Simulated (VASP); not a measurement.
# CmC (Pm-3m) in VASP: single point with PBE

Aim: the single point of CmC with PBE.

Everything below comes from runs of VASP 6.6.1. Logs are shortened: lines on timing, memory, paths and dates and some standing lists are left out, and cuts for length are marked.

### 1 The cell of the first run

The structure is cubic, space group Pm-3m (No. 221). The conventional cell has a = 3.070 Å, b = 3.070 Å, c = 3.070 Å, α = 90.00°, β = 90.00°, γ = 90.00°. Within 3.5 Å of Cm (site symmetry m-3m) lie 8 C at 2.66 Å and 6 Cm at 3.07 Å. Within 3.5 Å of C (site symmetry m-3m) lie 8 Cm at 2.66 Å and 6 C at 3.07 Å.

### 2 Single point, PBE, non-collinear spin, typed start, spin-orbit coupling

POSCAR

```
CmC
1.0
    3.0702444461      0.0000000000      0.0000000000
    0.0000000000      3.0702444461      0.0000000000
    0.0000000000      0.0000000000      3.0702444461
Cm C
1 1
Direct
    0.0000000000      0.0000000000      0.0000000000
    0.5000000000      0.5000000000      0.5000000000
```

INCAR.step1

```
PREC = Accurate
ENCUT = 520
EDIFF = 1E-7
ISMEAR = 0
SIGMA = 0.05
LREAL = False
LASPH = True
NELM = 150
ALGO = Normal
ISIF = 2
LWAVE = False
LCHARG = True
MAGMOM = 0 0 5.98 0 0 0
LSORBIT = True
GGA_COMPAT = False
LORBMOM = True
LMAXMIX = 6
GGA = PE
NBANDS = 34
```

KPOINTS.step1

```
regular mesh
0
Gamma
  12 12 12
```

INCAR.step2

```
PREC = Accurate
ENCUT = 520
EDIFF = 1E-7
ISMEAR = -5
SIGMA = 0.05
LREAL = False
LASPH = True
NELM = 150
ALGO = Normal
ISIF = 2
LWAVE = False
LCHARG = False
MAGMOM = 0 0 5.98 0 0 0
LORBIT = 11
LSORBIT = True
GGA_COMPAT = False
LORBMOM = True
LMAXMIX = 6
GGA = PE
NBANDS = 34
NEDOS = 1001
ICHARG = 11
```

KPOINTS.step2

```
regular mesh
0
Gamma
  18 18 18
```

Potentials or basis: VASP PAW PBE potentials, release 64 (Cm, C).

The run is started by

```sh
$ cat potpaw_PBE.64/Cm/POTCAR potpaw_PBE.64/C/POTCAR > POTCAR
$ cp INCAR.step1 INCAR
$ cp KPOINTS.step1 KPOINTS
$ mpirun -np 1 vasp_ncl > vasp.out
$ cp INCAR.step2 INCAR
$ cp KPOINTS.step2 KPOINTS
$ mpirun -np 1 vasp_ncl > vasp.out
```

OUTCAR:

```text
PREC = Accurate
   ENCUT = 520
   EDIFF = 1E-7
   ISMEAR = -5
   LREAL = False
   LASPH = True
   NELM = 150
   ISIF = 2
   LORBIT = 11
   LSORBIT = True
   GGA = PE
   ICHARG = 11

 ion  position               nearest neighbor table
   1  0.000  0.000  0.000-   2 2.66   2 2.66   2 2.66   2 2.66   2 2.66   2 2.66   2 2.66   2 2.66

   2  0.500  0.500  0.500-   1 2.66   1 2.66   1 2.66   1 2.66   1 2.66   1 2.66   1 2.66   1 2.66

  LATTYP: Found a simple cubic cell.
 ALAT       =     3.0702444461

  Lattice vectors:

 A1 = (   3.0702444461,   0.0000000000,   0.0000000000)
 A2 = (   0.0000000000,   3.0702444461,   0.0000000000)
 A3 = (   0.0000000000,   0.0000000000,   3.0702444461)

Analysis of symmetry for initial positions (statically):
=====================================================================
 Subroutine PRICEL returns:
 Original cell was already a primitive cell.

 Routine SETGRP: Setting up the symmetry group for a
 simple cubic supercell.

 Subroutine GETGRP returns: Found 48 space group operations
 (whereof 48 operations were pure point group operations)
 out of a pool of 48 trial point group operations.

The static configuration has the point symmetry O_h .

Analysis of symmetry for dynamics (positions and initial velocities):
=====================================================================
 Subroutine PRICEL returns:
 Original cell was already a primitive cell.

 Routine SETGRP: Setting up the symmetry group for a
 simple cubic supercell.

 Subroutine GETGRP returns: Found 48 space group operations
 (whereof 48 operations were pure point group operations)
 out of a pool of 48 trial point group operations.

The dynamic configuration has the point symmetry O_h .

Analysis of structural, dynamic, and magnetic symmetry:
=====================================================================
 Subroutine PRICEL returns:
 Original cell was already a primitive cell.

 Routine SETGRP: Setting up the symmetry group for a
 simple cubic supercell.

 Subroutine GETGRP returns: Found  8 space group operations
 (whereof  8 operations were pure point group operations)
 out of a pool of 48 trial point group operations.

[... 1069 lines left out ...]
 -----------------------------------------------------------------------------------
    total drift:                                0.000000      0.000000      0.000000

  FREE ENERGIE OF THE ION-ELECTRON SYSTEM (eV)
  ---------------------------------------------------
  free  energy   TOTEN  =       -29.8854524796 eV

  energy  without entropy=      -29.8854524796  energy(sigma->0) =      -29.88545248

 orbital moment (x)

 # of ion     p       d       f       tot
 ------------------------------------------------
  1         0.000   0.000  -0.000   0.000
  2        -0.000   0.000   0.000  -0.000
 ------------------------------------------------
           -0.000   0.000  -0.000   0.000

 orbital moment (y)

 # of ion     p       d       f       tot
 ------------------------------------------------
  1         0.000   0.000   0.000   0.000
  2        -0.000   0.000   0.000  -0.000
 ------------------------------------------------
            0.000   0.000   0.000   0.000

 orbital moment (z)

 # of ion     p       d       f       tot
 ------------------------------------------------
  1        -0.094  -0.034   0.114  -0.014
  2         0.019   0.000   0.000   0.019
 ------------------------------------------------
           -0.075  -0.034   0.114   0.005

 Spin-Orbit-Coupling matrix elements

 Ion:    1  E_soc:     -8.0901305
 l=   1
     0.0000000    -1.1144953    -1.1173320
    -1.1144953     0.0000000    -1.1144953
    -1.1173320    -1.1144953     0.0000000
 l=   2
     0.0000000    -0.0022245     0.0000000    -0.0022245    -0.0088760
    -0.0022245     0.0000000    -0.0069017    -0.0022789    -0.0023190
     0.0000000    -0.0069017     0.0000000    -0.0069017     0.0000000
    -0.0022245    -0.0022789    -0.0069017     0.0000000    -0.0023190
    -0.0088760    -0.0023190     0.0000000    -0.0023190     0.0000000
 l=   3
     0.0000000    -0.0302878     0.0000000     0.0000000     0.0000000    -0.0350897    -0.0371780
    -0.0302878     0.0000000    -0.0474653     0.0000000    -0.0474653    -0.0305584    -0.0302878
     0.0000000    -0.0474653     0.0000000    -0.1273972    -0.0037392    -0.0563710     0.0000000
     0.0000000     0.0000000    -0.1273972     0.0000000    -0.1273972     0.0000000     0.0000000
     0.0000000    -0.0474653    -0.0037392    -0.1273972     0.0000000    -0.0563710     0.0000000
    -0.0350897    -0.0305584    -0.0563710     0.0000000    -0.0563710     0.0000000    -0.0350897
    -0.0371780    -0.0302878     0.0000000     0.0000000     0.0000000    -0.0350897     0.0000000

 Ion:    2  E_soc:     -0.0002388
 l=   1
     0.0000000    -0.0000486    -0.0000222
    -0.0000486     0.0000000    -0.0000486
    -0.0000222    -0.0000486     0.0000000
 l=   2
     0.0000000     0.0000000     0.0000000     0.0000000     0.0000000
     0.0000000     0.0000000     0.0000000     0.0000000     0.0000000
     0.0000000     0.0000000     0.0000000     0.0000000     0.0000000
     0.0000000     0.0000000     0.0000000     0.0000000     0.0000000
     0.0000000     0.0000000     0.0000000     0.0000000     0.0000000
 l=   3
     0.0000000     0.0000000     0.0000000     0.0000000     0.0000000     0.0000000     0.0000000
     0.0000000     0.0000000     0.0000000     0.0000000     0.0000000     0.0000000     0.0000000
     0.0000000     0.0000000     0.0000000     0.0000000     0.0000000     0.0000000     0.0000000
     0.0000000     0.0000000     0.0000000     0.0000000     0.0000000     0.0000000     0.0000000
     0.0000000     0.0000000     0.0000000     0.0000000     0.0000000     0.0000000     0.0000000
     0.0000000     0.0000000     0.0000000     0.0000000     0.0000000     0.0000000     0.0000000
     0.0000000     0.0000000     0.0000000     0.0000000     0.0000000     0.0000000     0.0000000

 total charge

# of ion       s       p       d       f       tot
--------------------------------------------------
    1        2.189   7.155   0.991   7.064  17.399
    2        0.891   1.347   0.000   0.000   2.238
--------------------------------------------------
tot          3.080   8.502   0.991   7.064  19.637

 magnetization (x)

# of ion       s       p       d       f       tot
--------------------------------------------------
    1        0.000  -0.000   0.000   0.000  -0.000
    2       -0.000   0.000   0.000   0.000   0.000
--------------------------------------------------
tot         -0.000   0.000   0.000   0.000   0.000

 magnetization (y)

# of ion       s       p       d       f       tot
--------------------------------------------------
    1        0.000   0.000   0.000  -0.000  -0.000
    2        0.000  -0.000   0.000   0.000  -0.000
--------------------------------------------------
tot          0.000   0.000   0.000  -0.000  -0.000

 magnetization (z)

# of ion       s       p       d       f       tot
--------------------------------------------------
    1        0.035   0.060   0.242   5.813   6.150
    2       -0.028  -0.316   0.000   0.000  -0.344
--------------------------------------------------
tot          0.007  -0.256   0.242   5.813   5.806
```

Wall time 32 min (1 thread of Intel Xeon Platinum 8488C (Sapphire Rapids), shared host); peak memory 1.2 GiB.

What came out:

```
Net moment                                            : 5.67 μB per cell
Valence electrons inside the program's atomic spheres : Cm 17.40; C 2.24
```

Moments on the atoms (μB; x, y, z):
```
Cm   0.00  0.00  6.15
C    0.00  0.00 -0.34
```

Caveat: the magnetic or orbital state may not be the lowest. The state reached can hang on the start; a lower one may exist.
